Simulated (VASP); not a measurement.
# Al2O3 (R3m) in VASP: further runs, part 2 of 2

VASP 6.6.1. Earlier steps stand in the parts before.

### Step 3. Single point, PBE

INCAR reads:

```
  ALGO = Normal
  EDIFF = 1E-6
  ENCUT = 600
  GGA = PE
  GGA_COMPAT = False
  ISIF = 2
  ISMEAR = 0
  LASPH = True
  LCHARG = False
  LREAL = False
  LWAVE = False
  NBANDS = 20
  NELM = 120
  PREC = Accurate
  SIGMA = 0.05
```

KPOINTS reads:

```
k-points
0
Gamma
  12 12 12
```

POSCAR reads:

```
Al2O3
1.0
    1.3751631253      0.7939508006      6.8689543705
   -1.3751631253      0.7939508006      6.8689543705
    0.0000000000     -1.5879016011      6.8689543705
Al O
2 3
Direct
    0.8070612800      0.8070612800      0.8070612800
    0.3067396100      0.3067396100      0.3067396100
    0.9718274100      0.9718274100      0.9718274100
    0.4178758700      0.4178758700      0.4178758700
    0.1934948100      0.1934948100      0.1934948100
```

Potentials or basis: VASP PAW PBE potentials, release 64 (Al, O).

On the command line:

```console
$ cat potpaw_PBE.64/Al/POTCAR potpaw_PBE.64/O/POTCAR > POTCAR
$ mpirun -np 1 vasp_std > vasp.out
```

OUTCAR:

```text
EDIFF = 1E-6
   ENCUT = 600
   GGA = PE
   ISIF = 2
   ISMEAR = 0
   LASPH = True
   LREAL = False
   NELM = 120
   PREC = Accurate

 ion  position               nearest neighbor table
   1  0.807  0.807  0.807-   5 1.93   5 1.93   5 1.93   4 1.96   4 1.96   4 1.96
   2  0.307  0.307  0.307-   3 1.59   3 1.59   3 1.59   4 2.29   5 2.33
   3  0.972  0.972  0.972-   2 1.59   2 1.59   2 1.59
   4  0.418  0.418  0.418-   1 1.96   1 1.96   1 1.96   2 2.29
   5  0.193  0.193  0.193-   1 1.93   1 1.93   1 1.93   2 2.33

  LATTYP: Found a trigonal (rhomboedric) cell.
 ALAT       =     7.0501039453
 COS(alpha) =     0.9239065295

  Lattice vectors:

 A1 = (   1.3751631253,   0.7939508006,   6.8689543705)
 A2 = (  -1.3751631253,   0.7939508006,   6.8689543705)
 A3 = (   0.0000000000,  -1.5879016011,   6.8689543705)

Analysis of symmetry for initial positions (statically):
=====================================================================
 Subroutine PRICEL returns:
 Original cell was already a primitive cell.

 Routine SETGRP: Setting up the symmetry group for a
 trigonal (rhombohedral) supercell.

 Subroutine GETGRP returns: Found  6 space group operations
 (whereof  6 operations were pure point group operations)
 out of a pool of 12 trial point group operations.

The static configuration has the point symmetry C_3v.

Analysis of symmetry for dynamics (positions and initial velocities):
=====================================================================
 Subroutine PRICEL returns:
 Original cell was already a primitive cell.

 Routine SETGRP: Setting up the symmetry group for a
 trigonal (rhombohedral) supercell.

 Subroutine GETGRP returns: Found  6 space group operations
 (whereof  6 operations were pure point group operations)
 out of a pool of 12 trial point group operations.

[... 122 lines left out ...]
   EFERMI_NEDOS =   21; number of points for ismear=-14 and -15
   IALGO  =     38    algorithm
   IMIX   =      4    mixing-type and parameters
     AMIX     =   0.40;   BMIX     =  1.00
     AMIX_MAG =   1.60;   BMIX_MAG =  1.00
  volume/ion in A,a.u.               =       9.00        60.73
  Fermi-wavevector in a.u.,A,eV,Ry     =   1.327645  2.508886 23.982196  1.762642
  Thomas-Fermi vector in A             =   2.456942
   LORBIT       =      0    0 simple, 1 ext, 2 COOP (PROOUT), +10 PAW based schemes
   GGA     = PE    functional components
   LHFCALC =     F    Hartree Fock is set to
   AEXX    =    0.0000 exact exchange contribution
   IVDW    =     0    specifies the selected vdW correction
   LEPSILON=     F    determine dielectric tensor
   LRPA    =     F    only Hartree local field effects (RPA)
 non-spin polarized calculation
 Gauss-broadening in eV      SIGMA  =   0.05
  energy-cutoff  :      600.00
  volume of cell :       45.00
 maximum number of plane-waves:      1546
   NGX = 29   NGY = 29   NGZ = 29

 number of electron      24.0000002 magnetization

 Free energy of the ion-electron system (eV)
  ---------------------------------------------------
  ext. energy  EPLUGINS =         0.00000000
  ---------------------------------------------------
  free energy    TOTEN  =       -34.18556877 eV

  energy without entropy =      -34.18556877  energy(sigma->0) =      -34.18556877

 E-fermi :   7.2014     XC(G=0): -11.3015

 val. band max:        6.9868075748   @ k =   0.0000   0.0000   0.0000
 cond. band min:       9.9717882378   @ k =   0.0000   0.0000   0.0000
 fundamental gap:      2.9849806630
 Fermi energy:         7.2014379430

 k-point     1 :       0.0000    0.0000    0.0000
  band No.  band energies     occupation
      1     -16.6255      2.00000
      2     -11.6679      2.00000
      3     -10.2179      2.00000
      4      -0.7369      2.00000
      5      -0.4321      2.00000
      6      -0.4321      2.00000
[... 541 lines left out ...]
     19      19.1123      0.00000
     20      20.7169      0.00000

 [... further k-points ...]

------------------------ aborting loop because EDIFF is reached ----------------------------------------

  FORCE on cell =-STRESS in cart. coord.  units (eV):
  Direction    XX          YY          ZZ          XY          YZ          ZX
  --------------------------------------------------------------------------------------
  -------------------------------------------------------------------------------------
  Total       19.4981195     19.4981195    -13.5503733     -0.0000000     -0.0000000      0.0000000
  in kB      694.2463734    694.2463734   -482.4720392     -0.0000000     -0.0000000      0.0000000
  external PRESSURE =     302.0069026 kB  Pullay stress =       0.0000000 kB

 VOLUME and BASIS-vectors are now :
 -----------------------------------------------------------------------------
  energy-cutoff  :      600.00
  volume of cell :       45.00
      direct lattice vectors                 reciprocal lattice vectors
     1.375163125  0.793950801  6.868954371     0.363593228  0.209920648  0.048527522
    -1.375163125  0.793950801  6.868954371    -0.363593228  0.209920648  0.048527522
     0.000000000 -1.587901601  6.868954371     0.000000000 -0.419841296  0.048527522

 POSITION                                       TOTAL-FORCE (eV/Angst)
 -----------------------------------------------------------------------------------
      0.00000      0.00000     16.63100         0.000000     -0.000000     -0.524700
      0.00000      0.00000      6.32094         0.000000      0.000000      0.638071
      0.00000      0.00000     20.02631         0.000000     -0.000000     -0.247462
      0.00000      0.00000      8.61111         0.000000      0.000000      0.617606
      0.00000      0.00000      3.98732         0.000000     -0.000000     -0.483515
 -----------------------------------------------------------------------------------
    total drift:                               -0.000000     -0.000000     -0.000300

  FREE ENERGIE OF THE ION-ELECTRON SYSTEM (eV)
  ---------------------------------------------------
  free  energy   TOTEN  =       -34.1855687654 eV

  energy  without entropy=      -34.1855687654  energy(sigma->0) =      -34.18556877
```

OSZICAR:

```text
N       E                     dE             d eps       ncg     rms          rms(c)
DAV:   1     0.985244639478E+02    0.98524E+02   -0.13874E+04  7560   0.126E+03
DAV:   2    -0.339425326773E+02   -0.13247E+03   -0.12920E+03  8728   0.259E+02
DAV:   3    -0.393780958995E+02   -0.54356E+01   -0.54185E+01 10032   0.520E+01
DAV:   4    -0.394098762317E+02   -0.31780E-01   -0.31777E-01  8828   0.438E+00
DAV:   5    -0.394102320533E+02   -0.35582E-03   -0.35582E-03  9552   0.463E-01    0.139E+01
DAV:   6    -0.343432087310E+02    0.50670E+01   -0.14268E+01  8652   0.270E+01    0.530E+00
DAV:   7    -0.342263804840E+02    0.11683E+00   -0.43755E-01  9500   0.461E+00    0.254E+00
DAV:   8    -0.341854833334E+02    0.40897E-01   -0.81258E-02 10148   0.251E+00    0.889E-01
DAV:   9    -0.341849665366E+02    0.51680E-03   -0.32714E-02  9944   0.146E+00    0.270E-01
DAV:  10    -0.341855220241E+02   -0.55549E-03   -0.32590E-03  8340   0.401E-01    0.962E-02
DAV:  11    -0.341855486323E+02   -0.26608E-04   -0.18993E-04  9312   0.119E-01    0.614E-02
DAV:  12    -0.341855696390E+02   -0.21007E-04   -0.45172E-05  8704   0.517E-02    0.876E-03
DAV:  13    -0.341855687654E+02    0.87361E-06   -0.38005E-06  8832   0.166E-02
   1 F= -.34185569E+02 E0= -.34185569E+02  d E =-.303594E-11
```

Wall time 24 min (1 thread of Intel Xeon 8259CL, shared host); peak memory 0.51 GiB.

Results:

* Free energy: -34.1856 eV
* Pressure: 30.2 GPa
* Largest force: 0.638 eV/Å
* Band gap on the k mesh: 2.98 eV

Forces in eV/Å, atoms in the order of the input:
```
Al   0.000  0.000 -0.525
Al   0.000  0.000  0.638
O    0.000  0.000 -0.247
O    0.000  0.000  0.618
O    0.000  0.000 -0.484
```

Stress tensor (GPa, compression positive):
```
 69.42   0.00   0.00
  0.00  69.42   0.00
  0.00   0.00 -48.25
```

Levels at points of the mesh, in eV from the valence-band top:
| k point | band 9 | band 10 | band 11 | band 12 | band 13 | band 14 | band 15 | band 16 |
| --- | --- | --- | --- | --- | --- | --- | --- | --- |
| (0.00, 0.00, 0.00) | -0.65 | -0.65 | 0.00 | 0.00 | 2.99 | 7.58 | 8.65 | 10.36 |
| (0.50, 0.00, 0.00) | -2.67 | -2.15 | -1.69 | -0.77 | 5.35 | 6.85 | 8.33 | 10.35 |
| (0.50, 0.50, 0.00) | -2.78 | -2.01 | -1.67 | -0.80 | 5.33 | 6.41 | 9.00 | 10.27 |
| (0.50, 0.50, 0.50) | -0.65 | -0.65 | 0.00 | 0.00 | 4.09 | 6.27 | 9.16 | 10.79 |

Caveat: the cell stands under pressure. A k mesh can miss the band edges.

### Step 4. Single point, PBE+D3(BJ)

INCAR reads:

```
PREC     = Accurate       # precision mode
ENCUT    = 600            # plane-wave cutoff, eV
EDIFF    = 1E-6           # SCF threshold, eV
ISMEAR   = 0              # smearing method
SIGMA    = 0.05           # smearing width, eV
LREAL    = False          # projectors in reciprocal space
LASPH    = True           # aspherical terms in the spheres
NELM     = 120            # most SCF steps
ALGO     = Normal         # electronic algorithm
ISIF     = 2              # what is computed and relaxed
LWAVE    = False          # write WAVECAR
LCHARG   = True           # write CHGCAR
GGA      = PE             # functional
IVDW     = 12             # dispersion correction
LELF     = True           # ELF
LVHAR    = True         
NBANDS   = 20             # bands
GGA_COMPAT= False
```

KPOINTS reads:

```
regular mesh
0
Gamma
  12 12 12
```

Changes to POSCAR since step 3:

```diff
@@ -2,5 +2,5 @@
 1.0
-    1.3751631253      0.7939508006      6.8689543705
-   -1.3751631253      0.7939508006      6.8689543705
-    0.0000000000     -1.5879016011      6.8689543705
+    1.5431425979      0.8909337943      5.4549019427
+   -1.5431425979      0.8909337943      5.4549019427
+    0.0000000000     -1.7818675886      5.4549019427
 Al O
```

On the command line:

```console
$ cat potpaw_PBE.64/Al/POTCAR potpaw_PBE.64/O/POTCAR > POTCAR
$ mpirun -np 1 vasp_std > vasp.out
```

It took 11 min on 1 thread of Intel Xeon 8259CL, shared host; peak memory 0.42 GiB.

The run converged. Its results:

* Free energy: -37.8336 eV
* Pressure: 2.4 GPa
* Largest force: 0.619 eV/Å
* Band gap on the k mesh: 3.96 eV
* Dispersion energy per atom: -0.224 eV

Forces in eV/Å, atoms in the order of the input:
```
Al   0.000  0.000  0.345
Al   0.000  0.000 -0.291
O    0.000  0.000 -0.077
O    0.000  0.000  0.619
O    0.000  0.000 -0.596
```

Stress tensor (GPa, compression positive):
```
-6.79  0.00  0.00
 0.00 -6.79  0.00
 0.00  0.00 20.86
```

Levels at points of the mesh, in eV from the valence-band top:
```
           k point  band 9  band 10  band 11  band 12  band 13  band 14  band 15  band 16
(0.00, 0.00, 0.00)   -2.40    -1.36    -1.36     0.00     3.96     7.47     7.80    11.91
(0.50, 0.00, 0.00)   -2.86    -2.47    -1.18    -0.50     6.91     7.52     9.60    11.69
(0.50, 0.50, 0.00)   -2.56    -2.16    -1.71    -0.98     6.45     8.07     9.00    12.08
(0.50, 0.50, 0.50)   -2.19    -1.65    -1.50    -1.50     5.50     6.29     7.48    11.84
```

Caveat: three body term missing. A k mesh can miss the band edges.

### Step 5. Single point, PBEsol

INCAR reads:

```
ALGO = Normal ; EDIFF = 1E-6
ENCUT = 600 ; GGA = PS
GGA_COMPAT = F ; ISIF = 2
ISMEAR = 0 ; LASPH = T
LCHARG = F ; LREAL = F
LWAVE = F ; NBANDS = 20
NELM = 120 ; PREC = Accurate
SIGMA = 0.05
```

KPOINTS reads:

```
k-points
0
Gamma
  12 12 12
```

Changes to POSCAR since step 4:

```diff
@@ -2,5 +2,5 @@
 1.0
-    1.5431425979      0.8909337943      5.4549019427
-   -1.5431425979      0.8909337943      5.4549019427
-    0.0000000000     -1.7818675886      5.4549019427
+    1.3751631253      0.7939508006      6.8689543705
+   -1.3751631253      0.7939508006      6.8689543705
+    0.0000000000     -1.5879016011      6.8689543705
 Al O
```

Potentials or basis: VASP PAW PBE potentials, release 64 (Al, O).

On the command line:

```console
$ cat potpaw_PBE.64/Al/POTCAR potpaw_PBE.64/O/POTCAR > POTCAR
$ mpirun -np 1 vasp_std > vasp.out
```

OUTCAR:

```text
EDIFF = 1E-6
   ENCUT = 600
   GGA = PS
   ISIF = 2
   ISMEAR = 0
   LASPH = T
   LREAL = F
   NELM = 120
   PREC = Accurate

 ion  position               nearest neighbor table
   1  0.807  0.807  0.807-   5 1.93   5 1.93   5 1.93   4 1.96   4 1.96   4 1.96
   2  0.307  0.307  0.307-   3 1.59   3 1.59   3 1.59   4 2.29   5 2.33
   3  0.972  0.972  0.972-   2 1.59   2 1.59   2 1.59
   4  0.418  0.418  0.418-   1 1.96   1 1.96   1 1.96   2 2.29
   5  0.193  0.193  0.193-   1 1.93   1 1.93   1 1.93   2 2.33

  LATTYP: Found a trigonal (rhomboedric) cell.
 ALAT       =     7.0501039453
 COS(alpha) =     0.9239065295

  Lattice vectors:

 A1 = (   1.3751631253,   0.7939508006,   6.8689543705)
 A2 = (  -1.3751631253,   0.7939508006,   6.8689543705)
 A3 = (   0.0000000000,  -1.5879016011,   6.8689543705)

Analysis of symmetry for initial positions (statically):
=====================================================================
 Subroutine PRICEL returns:
 Original cell was already a primitive cell.

 Routine SETGRP: Setting up the symmetry group for a
 trigonal (rhombohedral) supercell.

 Subroutine GETGRP returns: Found  6 space group operations
 (whereof  6 operations were pure point group operations)
 out of a pool of 12 trial point group operations.

The static configuration has the point symmetry C_3v.

Analysis of symmetry for dynamics (positions and initial velocities):
=====================================================================
 Subroutine PRICEL returns:
 Original cell was already a primitive cell.

 Routine SETGRP: Setting up the symmetry group for a
 trigonal (rhombohedral) supercell.

 Subroutine GETGRP returns: Found  6 space group operations
 (whereof  6 operations were pure point group operations)
 out of a pool of 12 trial point group operations.

The dynamic configuration has the point symmetry C_3v.

[... 122 lines left out ...]
   IMIX   =      4    mixing-type and parameters
     AMIX     =   0.40;   BMIX     =  1.00
     AMIX_MAG =   1.60;   BMIX_MAG =  1.00
  volume/ion in A,a.u.               =       9.00        60.73
  Fermi-wavevector in a.u.,A,eV,Ry     =   1.327645  2.508886 23.982196  1.762642
  Thomas-Fermi vector in A             =   2.456942
   LORBIT       =      0    0 simple, 1 ext, 2 COOP (PROOUT), +10 PAW based schemes
   GGA     = PS    functional components
   LHFCALC =     F    Hartree Fock is set to
   AEXX    =    0.0000 exact exchange contribution
   IVDW    =     0    specifies the selected vdW correction
   LEPSILON=     F    determine dielectric tensor
   LRPA    =     F    only Hartree local field effects (RPA)
 non-spin polarized calculation
 Gauss-broadening in eV      SIGMA  =   0.05
  energy-cutoff  :      600.00
  volume of cell :       45.00
 maximum number of plane-waves:      1546
   NGX = 29   NGY = 29   NGZ = 29

 number of electron      24.0000002 magnetization

 Free energy of the ion-electron system (eV)
  ---------------------------------------------------
  ext. energy  EPLUGINS =         0.00000000
  ---------------------------------------------------
  free energy    TOTEN  =       -36.04994988 eV

  energy without entropy =      -36.04994988  energy(sigma->0) =      -36.04994988

 E-fermi :   7.1794     XC(G=0): -11.5590

 val. band max:        6.8660123442   @ k =   0.0000   0.0000   0.0000
 cond. band min:       9.7612345787   @ k =   0.0000   0.0000   0.0000
 fundamental gap:      2.8952222344
 Fermi energy:         7.1793687069

 k-point     1 :       0.0000    0.0000    0.0000
  band No.  band energies     occupation
      1     -16.6223      2.00000
      2     -11.7445      2.00000
      3     -10.2715      2.00000
      4      -0.8722      2.00000
      5      -0.5028      2.00000
      6      -0.5028      2.00000
[... 541 lines left out ...]
     19      18.8599      0.00000
     20      20.4273      0.00000

 [... further k-points ...]

------------------------ aborting loop because EDIFF is reached ----------------------------------------

  FORCE on cell =-STRESS in cart. coord.  units (eV):
  Direction    XX          YY          ZZ          XY          YZ          ZX
  --------------------------------------------------------------------------------------
  -------------------------------------------------------------------------------------
  Total       18.1011325     18.1011325    -14.7616668      0.0000000     -0.0000000      0.0000000
  in kB      644.5055163    644.5055162   -525.6011309      0.0000000     -0.0000000      0.0000000
  external PRESSURE =     254.4699672 kB  Pullay stress =       0.0000000 kB

 VOLUME and BASIS-vectors are now :
 -----------------------------------------------------------------------------
  energy-cutoff  :      600.00
  volume of cell :       45.00
      direct lattice vectors                 reciprocal lattice vectors
     1.375163125  0.793950801  6.868954371     0.363593228  0.209920648  0.048527522
    -1.375163125  0.793950801  6.868954371    -0.363593228  0.209920648  0.048527522
     0.000000000 -1.587901601  6.868954371     0.000000000 -0.419841296  0.048527522

 POSITION                                       TOTAL-FORCE (eV/Angst)
 -----------------------------------------------------------------------------------
      0.00000      0.00000     16.63100         0.000000     -0.000000     -0.522530
      0.00000      0.00000      6.32094         0.000000      0.000000      0.632880
      0.00000      0.00000     20.02631         0.000000     -0.000000     -0.248392
      0.00000      0.00000      8.61111         0.000000      0.000000      0.674285
      0.00000      0.00000      3.98732         0.000000     -0.000000     -0.536242
 -----------------------------------------------------------------------------------
    total drift:                               -0.000000     -0.000000      0.000020

  FREE ENERGIE OF THE ION-ELECTRON SYSTEM (eV)
  ---------------------------------------------------
  free  energy   TOTEN  =       -36.0499498790 eV

  energy  without entropy=      -36.0499498790  energy(sigma->0) =      -36.04994988
```

Run time: 24 min. Hardware: 1 thread of Intel Xeon 8259CL, shared host; peak memory 0.51 GiB.

Results:

- Free energy: -36.0499 eV
- Pressure: 25.4 GPa
- Largest force: 0.674 eV/Å
- Band gap on the k mesh: 2.90 eV

Forces on the atoms (eV/Å):
```
Al   0.000  0.000 -0.523
Al   0.000  0.000  0.633
O    0.000  0.000 -0.248
O    0.000  0.000  0.674
O    0.000  0.000 -0.536
```

Caveat: the cell stands under pressure; the PAW data sets were made with another functional, which shifts forces and pressure a little. A k mesh can miss the band edges.

### Step 6. Overview

| level | cell | gap on the mesh (eV) | pressure (GPa) | largest force (eV/Å) |
| --- | --- | --- | --- | --- |
| PBE | a = 5.309 Å, angles 35.5°, 5 atoms | 3.26 | 12.9 | 3.58 |
| PBE | a = 7.050 Å, angles 22.5°, 5 atoms | 2.98 | 30.2 | 0.64 |
| PBE+D3(BJ) | a = 5.739 Å, angles 31.2°, 5 atoms | 3.96 | 2.4 | 0.62 |
| PBEsol | a = 7.050 Å, angles 22.5°, 5 atoms | 2.90 | 25.4 | 0.67 |

Alike in all rows: task single point; potentials or basis VASP PAW PBE potentials, release 64 (Al, O); no spin polarisation; k mesh 12 × 12 × 12; cutoff (eV) 600; smearing gaussian 0.05 eV.

Caveats: the cell stands under pressure (at least some runs); forces of over 1 eV/Å act on the atoms, so gaps and moduli don't describe the material at rest (at least some runs); three body term missing (at least some runs); the PAW data sets were made with another functional, which shifts forces and pressure a little (at least some runs).

Total energies depend on the potentials used, so only differences within one code and one set of settings carry meaning.
